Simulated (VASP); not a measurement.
# Si3N4 (P-43m) in VASP: single point with PBE

Aim: the single point of Si3N4 with PBE.

Program: VASP 6.6.1. These are calculated values, not measurements. Logs are shortened: lines on timing, memory, paths and dates and some standing lists are left out, and cuts for length are marked.

### 1 The cell of the first run

The structure is cubic, space group P-43m (No. 215). The conventional cell has a = 4.131 Å, b = 4.131 Å, c = 4.131 Å, α = 90.00°, β = 90.00°, γ = 90.00°. Si (site symmetry -42m) has 4 N at 1.77 Å within 2.3 Å. Within 2.3 Å of N (site symmetry 3m) lie 3 Si at 1.77 Å.

The cell was generated, and may not be a known phase.

### 2 Single point, PBE

The input, INCAR:

```
SYSTEM = Si3N4
PREC     = Accurate       ! precision mode
ENCUT    = 600            ! plane-wave cutoff, eV
EDIFF    = 1E-6           ! SCF threshold, eV
ISMEAR   = 0              ! smearing method
SIGMA    = 0.02           ! smearing width, eV
LREAL    = .FALSE.        ! projectors in reciprocal space
LASPH    = .TRUE.         ! aspherical terms in the spheres
NELM     = 120            ! most SCF steps
ALGO     = Normal         ! electronic algorithm
ISIF     = 2              ! what is computed and relaxed
LWAVE    = .FALSE.        ! write WAVECAR
LCHARG   = .FALSE.        ! write CHGCAR
GGA      = PE             ! functional
NBANDS   = 25             ! bands
GGA_COMPAT= .FALSE.
```

The input, KPOINTS:

```
Automatic mesh
0
G
  6 6 6
  0 0 0
```

The input, POSCAR:

```
Si3N4
1.0
    4.1308375567      0.0000000000      0.0000000000
    0.0000000000      4.1308375567      0.0000000000
    0.0000000000      0.0000000000      4.1308375567
Si N
3 4
Direct
    0.0000000000      0.0000000000      0.5000000000
    0.5000000000      0.0000000000      0.0000000000
    0.0000000000      0.5000000000      0.0000000000
    0.7604707620      0.2395292380      0.2395292380
    0.2395292380      0.7604707620      0.2395292380
    0.2395292380      0.2395292380      0.7604707620
    0.7604707620      0.7604707620      0.7604707620
```

Potentials or basis: VASP PAW PBE potentials, release 64 (Si, N).

Command:

```
cat potpaw_PBE.64/Si/POTCAR potpaw_PBE.64/N/POTCAR > POTCAR
mpirun -np 1 vasp_std > vasp.out
```

OUTCAR:

```text
SYSTEM = Si3N4
   PREC = Accurate
   ENCUT = 600
   EDIFF = 1E-6
   ISMEAR = 0
   LREAL = .FALSE.
   LASPH = .TRUE.
   NELM = 120
   ISIF = 2
   GGA = PE

 ion  position               nearest neighbor table
   1  0.000  0.000  0.500-   4 1.77   5 1.77   6 1.77   7 1.77   2 2.92   3 2.92   2 2.92   3 2.92
                             3 2.92   3 2.92   2 2.92   2 2.92
   2  0.500  0.000  0.000-   4 1.77   5 1.77   6 1.77   7 1.77   1 2.92   3 2.92   1 2.92   3 2.92
                             1 2.92   3 2.92   1 2.92   3 2.92
   3  0.000  0.500  0.000-   4 1.77   5 1.77   6 1.77   7 1.77   1 2.92   2 2.92   1 2.92   1 2.92
                             2 2.92   1 2.92   2 2.92   2 2.92
   4  0.760  0.240  0.240-   1 1.77   2 1.77   3 1.77
   5  0.240  0.760  0.240-   1 1.77   2 1.77   3 1.77
   6  0.240  0.240  0.760-   1 1.77   2 1.77   3 1.77
   7  0.760  0.760  0.760-   1 1.77   2 1.77   3 1.77

  LATTYP: Found a simple cubic cell.
 ALAT       =     4.1308375567

  Lattice vectors:

 A1 = (   4.1308375567,   0.0000000000,   0.0000000000)
 A2 = (   0.0000000000,   4.1308375567,   0.0000000000)
 A3 = (   0.0000000000,   0.0000000000,   4.1308375567)

Analysis of symmetry for initial positions (statically):
=====================================================================
 Subroutine PRICEL returns:
 Original cell was already a primitive cell.

 Routine SETGRP: Setting up the symmetry group for a
 simple cubic supercell.

 Subroutine GETGRP returns: Found 24 space group operations
 (whereof 24 operations were pure point group operations)
 out of a pool of 48 trial point group operations.

The static configuration has the point symmetry T_d .

Analysis of symmetry for dynamics (positions and initial velocities):
=====================================================================
 Subroutine PRICEL returns:
 Original cell was already a primitive cell.

 Routine SETGRP: Setting up the symmetry group for a
 simple cubic supercell.

 Subroutine GETGRP returns: Found 24 space group operations
 (whereof 24 operations were pure point group operations)
 out of a pool of 48 trial point group operations.

The dynamic configuration has the point symmetry T_d .

 Subroutine INISYM returns: Found 24 space group operations
 (whereof 24 operations are pure point group operations),
 and found     1 'primitive' translations

----------------------------------------------------------------------------------------
[... 102 lines left out ...]
   IBRION =     -1    ionic relax: 0-MD 1-quasi-New 2-CG
   NFREE  =      0    steps in history (QN), initial steepest desc. (CG)
   ISIF   =      2    stress and relaxation
   ISYM   =      2    0-nonsym 1-usesym 2-fastsym
   POTIM  = 0.5000    time-step for ionic-motion
   TEBEG  =    0.0;   TEEND  =   0.0 temperature during run
   PSTRESS=    0.0 pullay stress
   NELECT =      32.0000    total number of electrons
   NUPDOWN=      -1.0000    fix difference up-down
   EMIN   =  10.00;   EMAX   =-10.00  energy-range for DOS
   EFERMI =   0.00;   METHOD = LEGACY
   ISMEAR =     0;   SIGMA  =   0.02  broadening in eV -4-tet -1-fermi 0-gaus
   EFERMI_NEDOS =   21; number of points for ismear=-14 and -15
   IALGO  =     38    algorithm
   IMIX   =      4    mixing-type and parameters
     AMIX     =   0.40;   BMIX     =  1.00
     AMIX_MAG =   1.60;   BMIX_MAG =  1.00
  volume/ion in A,a.u.               =      10.07        67.95
  Fermi-wavevector in a.u.,A,eV,Ry     =   1.258211  2.377673 21.539304  1.583094
  Thomas-Fermi vector in A             =   2.391832
   LORBIT       =      0    0 simple, 1 ext, 2 COOP (PROOUT), +10 PAW based schemes
   GGA     = PE    functional components
   LHFCALC =     F    Hartree Fock is set to
   AEXX    =    0.0000 exact exchange contribution
   IVDW    =     0    specifies the selected vdW correction
   LEPSILON=     F    determine dielectric tensor
   LRPA    =     F    only Hartree local field effects (RPA)
 non-spin polarized calculation
 Gauss-broadening in eV      SIGMA  =   0.02
  energy-cutoff  :      600.00
  volume of cell :       70.49
 maximum number of plane-waves:      2373
 NGX is ok and might be reduce to    36

 number of electron      31.9999999 magnetization

 Free energy of the ion-electron system (eV)
  ---------------------------------------------------
  ext. energy  EPLUGINS =         0.00000000
  ---------------------------------------------------
  free energy    TOTEN  =       -55.55837123 eV

  energy without entropy =      -55.55837123  energy(sigma->0) =      -55.55837123

 E-fermi :   6.9692     XC(G=0): -11.1443

 val. band max:        6.8277084760   @ k =   0.5000   0.5000   0.5000
 cond. band min:       9.5449614186   @ k =   0.0000   0.0000   0.0000
 fundamental gap:      2.7172529426
 Fermi energy:         6.9692212205

 k-point     1 :       0.0000    0.0000    0.0000
  band No.  band energies     occupation
      1     -11.1631      2.00000
      2      -7.2951      2.00000
      3      -7.2951      2.00000
      4      -7.2951      2.00000
      5      -1.8008      2.00000
      6      -1.8008      2.00000
[... 549 lines left out ...]
     24      16.9809      0.00000
     25      16.9810      0.00000

------------------------ aborting loop because EDIFF is reached ----------------------------------------

  FORCE on cell =-STRESS in cart. coord.  units (eV):
  Direction    XX          YY          ZZ          XY          YZ          ZX
  --------------------------------------------------------------------------------------
  -------------------------------------------------------------------------------------
  Total       -0.1566458     -0.1566458     -0.1566458      0.0000000      0.0000000      0.0000000
  in kB       -3.5605332     -3.5605332     -3.5605332      0.0000000      0.0000000      0.0000000
  external PRESSURE =      -3.5605332 kB  Pullay stress =       0.0000000 kB

 VOLUME and BASIS-vectors are now :
 -----------------------------------------------------------------------------
  energy-cutoff  :      600.00
  volume of cell :       70.49
      direct lattice vectors                 reciprocal lattice vectors
     4.130837557  0.000000000  0.000000000     0.242081657  0.000000000  0.000000000
     0.000000000  4.130837557  0.000000000     0.000000000  0.242081657  0.000000000
     0.000000000  0.000000000  4.130837557     0.000000000  0.000000000  0.242081657

 POSITION                                       TOTAL-FORCE (eV/Angst)
 -----------------------------------------------------------------------------------
      0.00000      0.00000      2.06542         0.000000      0.000000      0.000000
      2.06542      0.00000      0.00000         0.000000      0.000000      0.000000
      0.00000      2.06542      0.00000         0.000000      0.000000      0.000000
      3.14138      0.98946      0.98946         0.008924     -0.008924     -0.008924
      0.98946      3.14138      0.98946        -0.008924      0.008924     -0.008924
      0.98946      0.98946      3.14138        -0.008924     -0.008924      0.008924
      3.14138      3.14138      3.14138         0.008924      0.008924      0.008924
 -----------------------------------------------------------------------------------
    total drift:                                0.000000      0.000000      0.000000

  FREE ENERGIE OF THE ION-ELECTRON SYSTEM (eV)
  ---------------------------------------------------
  free  energy   TOTEN  =       -55.5583712346 eV

  energy  without entropy=      -55.5583712346  energy(sigma->0) =      -55.55837123
```

OSZICAR:

```text
N       E                     dE             d eps       ncg     rms          rms(c)
DAV:   1     0.132328239384E+03    0.13233E+03   -0.17121E+04  1000   0.133E+03
DAV:   2    -0.535899928900E+02   -0.18592E+03   -0.17380E+03  1293   0.282E+02
DAV:   3    -0.631962757344E+02   -0.96063E+01   -0.95454E+01  1332   0.641E+01
DAV:   4    -0.632968448050E+02   -0.10057E+00   -0.10049E+00  1256   0.705E+00
DAV:   5    -0.632984670033E+02   -0.16222E-02   -0.16213E-02  1349   0.837E-01    0.197E+01
DAV:   6    -0.555711243614E+02    0.77273E+01   -0.23171E+01  1332   0.281E+01    0.903E+00
DAV:   7    -0.555864451859E+02   -0.15321E-01   -0.17652E+00  1287   0.773E+00    0.423E+00
DAV:   8    -0.555591396263E+02    0.27306E-01   -0.85891E-02  1253   0.205E+00    0.141E+00
DAV:   9    -0.555578871756E+02    0.12525E-02   -0.16832E-02  1332   0.897E-01    0.250E-01
DAV:  10    -0.555582515677E+02   -0.36439E-03   -0.17345E-03  1300   0.242E-01    0.124E-01
DAV:  11    -0.555583759522E+02   -0.12438E-03   -0.41806E-04  1261   0.143E-01    0.318E-02
DAV:  12    -0.555583704688E+02    0.54834E-05   -0.19459E-05  1332   0.344E-02    0.143E-02
DAV:  13    -0.555583712346E+02   -0.76583E-06   -0.81576E-06  1299   0.169E-02
   1 F= -.55558371E+02 E0= -.55558371E+02  d E =-.283351E-25
```

Wall time 45 s (1 thread of Intel Xeon 8481C, shared host); peak memory 0.21 GiB.

Results:

- Free energy: -55.5584 eV
- Pressure: -0.4 GPa
- Largest force: 0.015 eV/Å
- Band gap on the k mesh: 2.72 eV (least direct gap 2.92 eV)

Forces in eV/Å, atoms in the order of the input:
```
Si   0.000  0.000  0.000
Si   0.000  0.000  0.000
Si   0.000  0.000  0.000
N    0.009 -0.009 -0.009
N   -0.009  0.009 -0.009
N   -0.009 -0.009  0.009
N    0.009  0.009  0.009
```

A k mesh can miss the band edges.
